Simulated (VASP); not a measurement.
# Si (a cell with a defect): single point with LDA

System: Si (a cell with a defect).

```
CELL_PARAMETERS angstrom
10.86558 0.00000 0.00000
0.00000 10.86558 0.00000
0.00000 0.00000 10.86558
ATOMIC_POSITIONS crystal
Si 0.00014 0.00025 0.00005
Si 0.99924 0.99938 0.50026
Si 0.99935 0.50042 0.99925
Si 0.00051 0.49969 0.49947
Si 0.50032 0.99943 0.99918
Si 0.49955 0.00066 0.49946
Si 0.49958 0.49971 0.00041
Si 0.12495 0.12508 0.12485
Si 0.12570 0.12579 0.62309
Si 0.12569 0.62334 0.12563
Si 0.12528 0.62537 0.62514
Si 0.62320 0.12579 0.12563
Si 0.62524 0.12540 0.62514
Si 0.62523 0.62536 0.12519
Si 0.52203 0.52228 0.52181
Si 0.25018 0.25029 0.99950
Si 0.25211 0.25224 0.50101
Si 0.25240 0.75029 0.99798
Si 0.25214 0.74653 0.49813
Si 0.75019 0.25249 0.99802
Si 0.74638 0.25228 0.49816
Si 0.74998 0.75013 0.99982
Si 0.74065 0.74083 0.51605
Si 0.37450 0.37463 0.12594
Si 0.38195 0.38209 0.61710
Si 0.37605 0.87417 0.12538
Si 0.38023 0.86896 0.62274
Si 0.87404 0.37617 0.12541
Si 0.86887 0.38032 0.62276
Si 0.87453 0.87466 0.12555
Si 0.87295 0.87309 0.62488
Si 0.25014 0.99974 0.25006
Si 0.25241 0.99822 0.75008
Si 0.25207 0.50120 0.25198
Si 0.25217 0.49838 0.74628
Si 0.75016 0.99818 0.25236
Si 0.75000 0.99999 0.74988
Si 0.74639 0.49835 0.25204
Si 0.74116 0.51604 0.74104
Si 0.37448 0.12619 0.37439
Si 0.37609 0.12564 0.87391
Si 0.38183 0.61736 0.38173
Si 0.38026 0.62299 0.86870
Si 0.87401 0.12562 0.37599
Si 0.87454 0.12572 0.87444
Si 0.86875 0.62296 0.38019
Si 0.87316 0.62520 0.87307
Si 0.99960 0.25027 0.25008
Si 0.99812 0.25249 0.75008
Si 0.99805 0.75028 0.25236
Si 0.99988 0.75014 0.74987
Si 0.50109 0.25222 0.25199
Si 0.49827 0.25230 0.74627
Si 0.49822 0.74654 0.25203
Si 0.51607 0.74106 0.74075
Si 0.12605 0.37461 0.37440
Si 0.12552 0.37619 0.87392
Si 0.12547 0.87416 0.37598
Si 0.12562 0.87467 0.87443
Si 0.61721 0.38202 0.38178
Si 0.62287 0.38033 0.86877
Si 0.62281 0.86891 0.38016
Si 0.62502 0.87319 0.87296
```

- Program: VASP 6.6.1
- Task: single point
- Functional: LDA
- Potentials or basis: VASP PAW LDA potentials, release 64 (Si)
- Cutoff: 400 eV
- k mesh: 1 × 1 × 1, shifted
- Occupations: fermi-dirac, width 0.05 eV
- Spin: no spin polarisation

```json
{
  "Pressure": "-2.8 GPa",
  "Largest force": "0.441 eV/Å",
  "Band gap on the k mesh": "0.46 eV"
}
```

Forces in eV/Å, atoms in the order of the input:
```
Si  -0.052 -0.051 -0.051
Si   0.024  0.024 -0.154
Si   0.023 -0.152  0.023
Si  -0.059  0.016  0.015
Si  -0.152  0.024  0.025
Si   0.016 -0.061  0.015
Si   0.014  0.014 -0.060
Si   0.021  0.021  0.021
Si  -0.003 -0.003  0.399
Si  -0.003  0.399 -0.004
Si  -0.004 -0.060 -0.061
Si   0.399 -0.004 -0.004
Si  -0.060 -0.004 -0.060
Si  -0.060 -0.059 -0.003
Si  -0.191 -0.193 -0.189
Si  -0.041 -0.041 -0.014
Si  -0.012 -0.012 -0.333
Si   0.000 -0.198 -0.031
Si  -0.007  0.072  0.051
Si  -0.199 -0.001 -0.031
Si   0.071 -0.005  0.050
Si   0.011  0.010  0.011
Si  -0.151 -0.151 -0.379
Si   0.056  0.055 -0.012
Si   0.042  0.042  0.363
Si  -0.016 -0.016 -0.002
Si  -0.008  0.084  0.235
Si  -0.017 -0.015 -0.002
Si   0.084 -0.008  0.235
Si   0.052  0.051  0.025
Si  -0.001 -0.002  0.201
Si  -0.040 -0.015 -0.040
Si   0.001 -0.032 -0.198
Si  -0.012 -0.334 -0.013
Si  -0.007  0.051  0.072
Si  -0.198 -0.032 -0.001
Si   0.010  0.011  0.012
Si   0.072  0.051 -0.006
Si  -0.157 -0.381 -0.156
Si   0.054 -0.012  0.054
Si  -0.017  0.000 -0.018
Si   0.044  0.366  0.042
Si  -0.008  0.236  0.083
Si  -0.017 -0.002 -0.016
Si   0.052  0.024  0.051
Si   0.084  0.235 -0.010
Si   0.000  0.200 -0.001
Si  -0.014 -0.041 -0.041
Si  -0.032  0.000 -0.197
Si  -0.032 -0.199 -0.001
Si   0.012  0.010  0.012
Si  -0.334 -0.012 -0.012
Si   0.050 -0.006  0.072
Si   0.050  0.071 -0.007
Si  -0.381 -0.155 -0.152
Si  -0.013  0.055  0.055
Si  -0.001 -0.016 -0.018
Si  -0.001 -0.016 -0.016
Si   0.024  0.052  0.051
Si   0.365  0.044  0.043
Si   0.235 -0.008  0.084
Si   0.236  0.084 -0.007
Si   0.201 -0.002 -0.001
```

Stress tensor (GPa, compression positive):
```
-2.81  0.18  0.19
 0.18 -2.81  0.19
 0.19  0.19 -2.81
```

Levels at points of the mesh, in eV from the valence-band top:
```tsv
k point	band 122	band 123	band 124	band 125	band 126	band 127	band 128	band 129	band 130	band 131
(0.25, 0.25, 0.25)	-0.70	-0.47	-0.21	-0.21	-0.19	0.62	0.62	1.05	1.05	1.14
```

Wall time 15 min on 1 thread of Oxide Virtual Turin-like Processor (shared host), peak memory 0.7 GiB.
